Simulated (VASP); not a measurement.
# BeAl15N16 (a cell with a defect) in VASP: relaxation of the atoms with PBE

Aim: the relaxation of the atoms of BeAl15N16 (a cell with a defect) with PBE.

Program: VASP 6.6.1. These are calculated values, not measurements. Logs are shortened: lines on timing, memory, paths and dates and some standing lists are left out, and cuts for length are marked.

## Step 1: The cell of the first run

The cell holds a defect, 32 atoms: a = 6.260 Å, b = 6.260 Å, c = 10.035 Å, α = 90.00°, β = 90.00°, γ = 120.00°.

## Step 2: Relaxation of the atoms, PBE

INCAR

```
  ALGO = Normal
  EDIFF = 1E-6
  EDIFFG = -0.03
  ENCUT = 520
  GGA = PE
  IBRION = 2
  ISIF = 2
  ISMEAR = 0
  LASPH = True
  LCHARG = False
  LREAL = Auto
  LWAVE = False
  NELECT = 126.0
  NELM = 60
  NSW = 100
  PREC = Accurate
  SIGMA = 0.01
```

KPOINTS

```
Automatic mesh
0
Gamma
  1 1 1
  0.25 0.25 0.25
```

POSCAR

```
BeAl15N16
1.0
    6.2595139100      0.0000000600      0.0000000000
   -3.1297570100      5.4208980300      0.0000000000
    0.0000000000      0.0000000000     10.0348065900
Al Be N
15 1 16
Direct
    0.3333333300      0.1666666700      0.2496176900
    0.3333333300      0.1666666700      0.7496176900
    0.1666666700      0.3333333300      0.9996176900
    0.3333333300      0.6666666700      0.2496176900
    0.1666666700      0.8333333300      0.4996176900
    0.3333333300      0.6666666700      0.7496176900
    0.1666666700      0.8333333300      0.9996176900
    0.8333333300      0.1666666700      0.2496176900
    0.6666666700      0.3333333300      0.4996176900
    0.8333333300      0.1666666700      0.7496176900
    0.6666666700      0.3333333300      0.9996176900
    0.8333333300      0.6666666700      0.2496176900
    0.6666666700      0.8333333300      0.4996176900
    0.8333333300      0.6666666700      0.7496176900
    0.6666666700      0.8333333300      0.9996176900
    0.1666666700      0.3333333300      0.4996176900
    0.3333333300      0.1666666700      0.4403823100
    0.1666666700      0.3333333300      0.1903823100
    0.3333333300      0.1666666700      0.9403823100
    0.1666666700      0.3333333300      0.6903823100
    0.3333333300      0.6666666700      0.4403823100
    0.1666666700      0.8333333300      0.1903823100
    0.3333333300      0.6666666700      0.9403823100
    0.1666666700      0.8333333300      0.6903823100
    0.8333333300      0.1666666700      0.4403823100
    0.6666666700      0.3333333300      0.1903823100
    0.8333333300      0.1666666700      0.9403823100
    0.6666666700      0.3333333300      0.6903823100
    0.8333333300      0.6666666700      0.4403823100
    0.6666666700      0.8333333300      0.1903823100
    0.8333333300      0.6666666700      0.9403823100
    0.6666666700      0.8333333300      0.6903823100
```

Potentials or basis: VASP PAW PBE potentials, release 64 (Al, Be, N).

On the command line:

```bash
> cat potpaw_PBE.64/Al/POTCAR potpaw_PBE.64/Be/POTCAR potpaw_PBE.64/N/POTCAR > POTCAR
> mpirun -np 1 vasp_std > vasp.out
```

OUTCAR:

```text
EDIFF = 1E-6
   EDIFFG = -0.03
   ENCUT = 520
   GGA = PE
   IBRION = 2
   ISIF = 2
   ISMEAR = 0
   LASPH = True
   LREAL = Auto
   NELECT = 126.0
   NELM = 60
   NSW = 100
   PREC = Accurate

 ion  position               nearest neighbor table
   1  0.333  0.167  0.250-  18 1.90  26 1.90  22 1.90  17 1.91   3 3.09   9 3.09  11 3.09   5 3.09
                             7 3.09  12 3.13  12 3.13   8 3.13   8 3.13   4 3.13   4 3.13
   2  0.333  0.167  0.750-  20 1.90  28 1.90  24 1.90  19 1.91   3 3.09   9 3.09  11 3.09   5 3.09
                             7 3.09  14 3.13  14 3.13  10 3.13  10 3.13   6 3.13   6 3.13
   3  0.167  0.333  1.000-  19 1.90  27 1.90  23 1.90  18 1.91   1 3.09   2 3.09   8 3.09  10 3.09
                             4 3.09   6 3.09  15 3.13  15 3.13  11 3.13  11 3.13   7 3.13   7 3.13
   4  0.333  0.667  0.250-  22 1.90  30 1.90  18 1.90  21 1.91   5 3.09   7 3.09  13 3.09  15 3.09
                             3 3.09   8 3.13   8 3.13  12 3.13  12 3.13   1 3.13   1 3.13
   5  0.167  0.833  0.500-  21 1.90  29 1.90  17 1.90  24 1.91   4 3.09   6 3.09  12 3.09  14 3.09
                             1 3.09   2 3.09   9 3.13   9 3.13  13 3.13  13 3.13
   6  0.333  0.667  0.750-  24 1.90  32 1.90  20 1.90  23 1.91   5 3.09   7 3.09  13 3.09  15 3.09
                             3 3.09  10 3.13  10 3.13  14 3.13  14 3.13   2 3.13   2 3.13
   7  0.167  0.833  1.000-  23 1.90  31 1.90  19 1.90  22 1.91   4 3.09   6 3.09  12 3.09  14 3.09
                             1 3.09   2 3.09  11 3.13  11 3.13  15 3.13  15 3.13   3 3.13   3 3.13
   8  0.833  0.167  0.250-  26 1.90  18 1.90  30 1.90  25 1.91   9 3.09  11 3.09   3 3.09  13 3.09
                            15 3.09   4 3.13   4 3.13   1 3.13   1 3.13  12 3.13  12 3.13
   9  0.667  0.333  0.500-  25 1.90  17 1.90  29 1.90  28 1.91   8 3.09  10 3.09   1 3.09   2 3.09
[... 16 lines left out ...]
  19  0.333  0.167  0.940-   3 1.90  11 1.90   7 1.90   2 1.91
  20  0.167  0.333  0.690-   2 1.90  10 1.90   6 1.90  16 1.91
  21  0.333  0.667  0.440-   5 1.90  13 1.90  16 1.90   4 1.91
[... 9 lines left out ...]
  31  0.833  0.667  0.940-  15 1.90   7 1.90  11 1.90  14 1.91
  32  0.667  0.833  0.690-  14 1.90   6 1.90  10 1.90  13 1.91

  LATTYP: Found a hexagonal cell.
 ALAT       =     6.2595139100
 C/A-ratio  =     1.6031287308

  Lattice vectors:

 A1 = (   6.2595139100,   0.0000000600,   0.0000000000)
 A2 = (  -3.1297570100,   5.4208980300,   0.0000000000)
 A3 = (   0.0000000000,   0.0000000000,  10.0348065900)

Analysis of symmetry for initial positions (statically):
=====================================================================
 Subroutine PRICEL returns:
 Original cell was already a primitive cell.

 Routine SETGRP: Setting up the symmetry group for a
 hexagonal supercell.

 Subroutine GETGRP returns: Found  6 space group operations
 (whereof  2 operations were pure point group operations)
 out of a pool of 24 trial point group operations.

The static configuration has the point symmetry C_1h.
 The point group associated with its full space group is C_3v.

Analysis of symmetry for dynamics (positions and initial velocities):
=====================================================================
 Subroutine PRICEL returns:
 Original cell was already a primitive cell.

 Routine SETGRP: Setting up the symmetry group for a
 hexagonal supercell.

 Subroutine GETGRP returns: Found  6 space group operations
 (whereof  2 operations were pure point group operations)
 out of a pool of 24 trial point group operations.

The dynamic configuration has the point symmetry C_1h.
 The point group associated with its full space group is C_3v.

 Subroutine INISYM returns: Found  6 space group operations
 (whereof  2 operations are pure point group operations),
 and found     1 'primitive' translations

----------------------------------------------------------------------------------------

                                     Primitive cell

  volume of cell :     340.5029

  direct lattice vectors                    reciprocal lattice vectors
     6.259513910  0.000000060  0.000000000     0.159756813  0.092235641  0.000000000
    -3.129757010  5.420898030  0.000000000    -0.000000002  0.184471279  0.000000000
     0.000000000  0.000000000 10.034806590     0.000000000  0.000000000  0.099653141

  length of vectors
     6.259513910  6.259513910 10.034806590     0.184471279  0.184471279  0.099653141

  position of ions in fractional coordinates (direct lattice)
     0.333333330  0.166666670  0.249617690
     0.333333330  0.166666670  0.749617690
     0.166666670  0.333333330  0.999617690
     0.333333330  0.666666670  0.249617690
     0.166666670  0.833333330  0.499617690
     0.333333330  0.666666670  0.749617690
[... 24 lines left out ...]
     0.833333330  0.666666670  0.940382310
     0.666666670  0.833333330  0.690382310

  ion indices of the primitive-cell ions
   primitive index   ion index
                 1           1
                 2           2
                 3           3
                 4           4
                 5           5
                 6           6
[... 24 lines left out ...]
                31          31
                32          32

----------------------------------------------------------------------------------------

 KPOINTS: Automatic mesh

Automatic generation of k-mesh.
 Grid dimensions read from file:
 generate k-points for:    1    1    1

 Generating k-lattice:

  Cartesian coordinates                     Fractional coordinates (reciprocal lattice)
     0.159756813  0.092235641  0.000000000     1.000000000  0.000000000  0.000000000
    -0.000000002  0.184471279  0.000000000     0.000000000  1.000000000  0.000000000
     0.000000000  0.000000000  0.099653141     0.000000000  0.000000000  1.000000000

  Length of vectors
     0.184471279  0.184471279  0.099653141

  Shift w.r.t. Gamma in fractional coordinates (k-lattice)
     0.250000000  0.250000000  0.250000000

 Subroutine IBZKPT returns following result:
 ===========================================

 Found      1 irreducible k-points:

 Following reciprocal coordinates:
            Coordinates               Weight
  0.250000  0.250000  0.250000     12.000000
   k-points           NKPTS =      1   k-points in BZ     NKDIM =      1   number of bands    NBANDS=     80
   number of dos      NEDOS =    301   number of ions     NIONS =     32
   total plane-waves  NPLWV = 184320
   dimension x,y,z NGX =    48 NGY =   48 NGZ =   80
   dimension x,y,z NGXF=    96 NGYF=   96 NGZF=  160
   ions per type =              15   1  16
   NGX,Y,Z   is equivalent  to a cutoff of  12.75, 12.75, 13.25 a.u.
   NGXF,Y,Z  is equivalent  to a cutoff of  25.50, 25.50, 26.51 a.u.
 SYSTEM =  unknown system
   PREC   = accura    normal or accurate (medium, high low for compatibility)
   ISTART =      0    job   : 0-new  1-cont  2-samecut
   ICHARG =      2    charge: 1-file 2-atom 10-const
   ISPIN  =      1    spin polarized calculation?
   LNONCOLLINEAR =      F non collinear calculations
   LSORBIT =      F    spin-orbit coupling
   LASPH  =      T    aspherical Exc in radial PAW
   ENCUT  =  520.0 eV  38.22 Ry    6.18 a.u.  11.64 11.64 18.66*2*pi/ulx,y,z
   NELM   =     60;   NELMIN=  2; NELMDL= -5     # of ELM steps
   EDIFF  = 0.1E-05   stopping-criterion for ELM
   LREAL  =      T    real-space projection
   EDIFFG = -.3E-01   stopping-criterion for IOM
   NSW    =    100    number of steps for IOM
   IBRION =      2    ionic relax: 0-MD 1-quasi-New 2-CG
   NFREE  =      1    steps in history (QN), initial steepest desc. (CG)
   ISIF   =      2    stress and relaxation
   ISYM   =      2    0-nonsym 1-usesym 2-fastsym
   POTIM  = 0.5000    time-step for ionic-motion
   TEBEG  =    0.0;   TEEND  =   0.0 temperature during run
   PSTRESS=    0.0 pullay stress
   NELECT =     126.0000    total number of electrons
   NUPDOWN=      -1.0000    fix difference up-down
   EMIN   =  10.00;   EMAX   =-10.00  energy-range for DOS
   EFERMI =   0.00;   METHOD = LEGACY
   ISMEAR =     0;   SIGMA  =   0.01  broadening in eV -4-tet -1-fermi 0-gaus
   EFERMI_NEDOS =   21; number of points for ismear=-14 and -15
   IALGO  =     38    algorithm
   IMIX   =      4    mixing-type and parameters
     AMIX     =   0.40;   BMIX     =  1.00
     AMIX_MAG =   1.60;   BMIX_MAG =  1.00
  volume/ion in A,a.u.               =      10.64        71.81
  Fermi-wavevector in a.u.,A,eV,Ry     =   1.175325  2.221043 18.794944  1.381389
  Thomas-Fermi vector in A             =   2.311708
   LORBIT       =      0    0 simple, 1 ext, 2 COOP (PROOUT), +10 PAW based schemes
   GGA     = PE    functional components
   LHFCALC =     F    Hartree Fock is set to
   AEXX    =    0.0000 exact exchange contribution
   IVDW    =     0    specifies the selected vdW correction
   LEPSILON=     F    determine dielectric tensor
   LRPA    =     F    only Hartree local field effects (RPA)
 conjugate gradient relaxation of ions
 non-spin polarized calculation
 Gauss-broadening in eV      SIGMA  =   0.01
  energy-cutoff  :      520.00
  volume of cell :      340.50
 maximum number of plane-waves:      9148
 NGX is ok and might be reduce to    48

--------------------------------------- Ionic step        1  -------------------------------------------

 number of electron     125.9999983 magnetization

 Free energy of the ion-electron system (eV)
  ---------------------------------------------------
  ext. energy  EPLUGINS =         0.00000000
  ---------------------------------------------------
  free energy    TOTEN  =      -243.01316582 eV

  energy without entropy =     -243.01316582  energy(sigma->0) =     -243.01316582

------------------------ aborting loop because EDIFF is reached ----------------------------------------

  FORCE on cell =-STRESS in cart. coord.  units (eV):
  Direction    XX          YY          ZZ          XY          YZ          ZX
  --------------------------------------------------------------------------------------
  -------------------------------------------------------------------------------------
  Total      -15.6011782    -15.6011782    -12.0955938      0.0000000      0.0000000      0.0000000
  in kB      -73.4086308    -73.4086307    -56.9137133      0.0000000      0.0000000      0.0000000
  external PRESSURE =     -67.9103249 kB  Pullay stress =       0.0000000 kB
[... 179 lines left out ...]
  FREE ENERGIE OF THE ION-ELECTRON SYSTEM (eV)
  ---------------------------------------------------
  free  energy   TOTEN  =      -243.1922240524 eV

  energy  without entropy=     -243.1922240524  energy(sigma->0) =     -243.19222405

[... ionic steps 4 to 13 ...]

--------------------------------------- Ionic step       14  -------------------------------------------

 number of electron     125.9999990 magnetization

------------------------ aborting loop because EDIFF is reached ----------------------------------------
[... 127 lines left out ...]
--------------------------------------- Ionic step       16  -------------------------------------------

 number of electron     125.9999990 magnetization

 Free energy of the ion-electron system (eV)
  ---------------------------------------------------
  ext. energy  EPLUGINS =         0.00000000
  ---------------------------------------------------
  free energy    TOTEN  =      -243.28997551 eV

  energy without entropy =     -243.28997551  energy(sigma->0) =     -243.28997551

 E-fermi :   5.1687     XC(G=0): -10.7338

 val. band max:        5.0883448886   @ k =   0.2500   0.2500   0.2500
 cond. band min:       5.4107866006   @ k =   0.2500   0.2500   0.2500
 fundamental gap:      0.3224417120
 Fermi energy:         5.1686691893

 k-point     1 :       0.2500    0.2500    0.2500
  band No.  band energies     occupation
      1      -8.8293      2.00000
      2      -8.4015      2.00000
      3      -8.2158      2.00000
      4      -8.2104      2.00000
      5      -7.8722      2.00000
      6      -7.8396      2.00000
[... 67 lines left out ...]
     74      12.5756      0.00000
     75      12.7732      0.00000
 [bands above 75 left out]

------------------------ aborting loop because EDIFF is reached ----------------------------------------

  FORCE on cell =-STRESS in cart. coord.  units (eV):
  Direction    XX          YY          ZZ          XY          YZ          ZX
  --------------------------------------------------------------------------------------
  -------------------------------------------------------------------------------------
  Total      -15.3015466    -15.3015466    -13.5356624      0.0000000     -0.0000000      0.0000000
  in kB      -71.9987663    -71.9987663    -63.6897055      0.0000000     -0.0000000      0.0000000
  external PRESSURE =     -69.2290794 kB  Pullay stress =       0.0000000 kB
[... 47 lines left out ...]
  FREE ENERGIE OF THE ION-ELECTRON SYSTEM (eV)
  ---------------------------------------------------
  free  energy   TOTEN  =      -243.2899755142 eV

  energy  without entropy=     -243.2899755142  energy(sigma->0) =     -243.28997551

 reached required accuracy - stopping structural energy minimisation
```

Run time: 8.1 min. Hardware: 1 thread of Intel Xeon Platinum 8488C (Sapphire Rapids), shared host; peak memory 0.48 GiB.

Results:

```yaml
Free_energy: -243.2900 eV
Energy_gained_by_relaxing: 8.7 meV/atom
Ionic_steps: 16
Largest_force_after_relaxing: 0.028 eV/Å
```

Forces in eV/Å, atoms in the order of the input:
```
Al   0.004 -0.002 -0.008
Al   0.001 -0.001  0.006
Al   0.000  0.000  0.006
Al   0.000  0.005 -0.008
Al  -0.005 -0.003 -0.020
Al   0.000  0.002  0.006
Al  -0.002 -0.001  0.004
Al  -0.004 -0.002 -0.008
Al   0.000  0.006 -0.020
Al  -0.001 -0.001  0.006
Al   0.000  0.002  0.004
Al   0.000  0.000  0.026
Al   0.005 -0.003 -0.020
Al   0.000  0.000 -0.015
Al   0.002 -0.001  0.004
Be   0.000  0.000 -0.004
N   -0.013  0.007  0.013
N    0.000  0.000  0.004
N    0.002 -0.001 -0.001
N    0.000  0.000  0.015
N    0.000 -0.015  0.013
N   -0.002 -0.001 -0.002
N    0.000  0.002 -0.001
N   -0.002 -0.001  0.004
N    0.013  0.007  0.013
N    0.000  0.002 -0.002
N   -0.002 -0.001 -0.001
N    0.000  0.003  0.004
N    0.000  0.000  0.008
N    0.002 -0.001 -0.002
N    0.000  0.000 -0.028
N    0.002 -0.001  0.004
```

Step by step:
```
step  energy change (eV)  largest force (eV/Å)  pressure (GPa)
   1              0.0000                0.9786           -6.79
   2             -0.1649                0.6017           -7.12
   3             -0.1791                0.5620           -7.20
   4             -0.2305                0.3032           -7.34
   5             -0.2305                0.3002           -7.34
   6             -0.2513                0.2486           -7.30
   7             -0.2554                0.2138           -7.26
   8             -0.2622                0.1607           -7.22
   9             -0.2626                0.1451           -7.20
  10             -0.2687                0.0900           -7.15
  11             -0.2706                0.1208           -7.10
  12             -0.2744                0.0756           -7.02
  13             -0.2745                0.0777           -7.01
  14             -0.2762                0.0532           -6.96
  15             -0.2762                0.0564           -6.95
  16             -0.2768                0.0281           -6.92
```

Final structure:
```
Al Be N
1.0
     6.25951    0.00000    0.00000
    -3.12976    5.42090    0.00000
     0.00000    0.00000   10.03481
Al Be N
15 1 16
Direct
  0.33214 0.16786 0.25248
  0.33541 0.16459 0.74595
  0.16667 0.33333 0.99888
  0.33214 0.66428 0.25248
  0.16464 0.83232 0.49937
  0.33541 0.67082 0.74595
  0.16618 0.83309 0.99974
  0.83572 0.16786 0.25248
  0.66768 0.33536 0.49937
  0.82918 0.16459 0.74595
  0.66691 0.33382 0.99974
  0.83333 0.66667 0.25072
  0.66768 0.83232 0.49937
  0.83333 0.66667 0.75009
  0.66691 0.83309 0.99974
  0.16667 0.33333 0.47671
  0.32739 0.17261 0.44521
  0.16667 0.33333 0.19002
  0.33303 0.16697 0.93951
  0.16667 0.33333 0.69848
  0.32739 0.65479 0.44521
  0.16791 0.83395 0.19176
  0.33303 0.66607 0.93951
  0.16592 0.83296 0.69053
  0.84521 0.17261 0.44521
  0.66605 0.33209 0.19176
  0.83393 0.16697 0.93951
  0.66704 0.33408 0.69053
  0.83333 0.66667 0.44006
  0.66605 0.83395 0.19176
  0.83333 0.66667 0.94136
  0.66704 0.83296 0.69053
```

Caveat: the k points lie up to 1.16 Å⁻¹ apart, too coarse for converged energies, forces and pressures; the cell carries a net charge on a neutralising background, which shifts energy and pressure; the cell is charged against a uniform background, so pressure and absolute levels hang on convention.
